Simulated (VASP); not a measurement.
Set up this calculation in VASP 6.6.1, as the native input.

```yaml
Task: single point
Functional: PBE
Potentials_or_basis: VASP PAW PBE potentials, release 64 (Y_sv, N)
Cutoff: 600 eV
k_mesh: 2 × 2 × 2
Occupations: gaussian, width 0.1 eV
Spin: no spin polarisation
Dipole_correction: no
Further_INCAR_settings: ALGO = Normal; EDIFF = 1e-06; NBANDS = 15; ISYM = 0
```

The structure of YN lies in POSCAR:

```
YN
1.0
    0.0000000000      2.9902281807      2.9902281807
    2.9902281807      0.0000000000      2.9902281807
    2.9902281807      2.9902281807      0.0000000000
Y N
1 1
Direct
    0.0000000000      0.0000000000      0.0000000000
    0.7500000000      0.7500000000      0.7500000000
```

These files were run (other wordings do the same):

INCAR

```
SYSTEM = YN
PREC     = Accurate       ! precision mode
ENCUT    = 600            ! plane-wave cutoff, eV
EDIFF    = 1E-6           ! SCF threshold, eV
ISMEAR   = 0              ! smearing method
SIGMA    = 0.1            ! smearing width, eV
LREAL    = .False.        ! projectors in reciprocal space
LASPH    = .True.         ! aspherical terms in the spheres
NELM     = 120            ! most SCF steps
ALGO     = Normal         ! electronic algorithm
ISIF     = 2              ! what is computed and relaxed
LWAVE    = .False.        ! write WAVECAR
LCHARG   = .False.        ! write CHGCAR
GGA      = PE             ! functional
NBANDS   = 15             ! bands
ISYM     = 0            
GGA_COMPAT= .False.
```

KPOINTS

```
regular mesh
0
Gamma
  2 2 2
  0 0 0
```

Potentials or basis: VASP PAW PBE potentials, release 64 (Y_sv, N).

Run with:

```bash
$ cat potpaw_PBE.64/Y_sv/POTCAR potpaw_PBE.64/N/POTCAR > POTCAR
$ mpirun -np 1 vasp_std > vasp.out
```

It gave:

```
Pressure               : -19.9 GPa
Band gap on the k mesh : 1.05 eV (least direct gap 1.80 eV)
```

Caveat: the k points lie up to 0.91 Å⁻¹ apart.

Run time: 36 s on 1 thread of Intel Xeon 8259CL (shared host), peak memory 0.22 GiB.
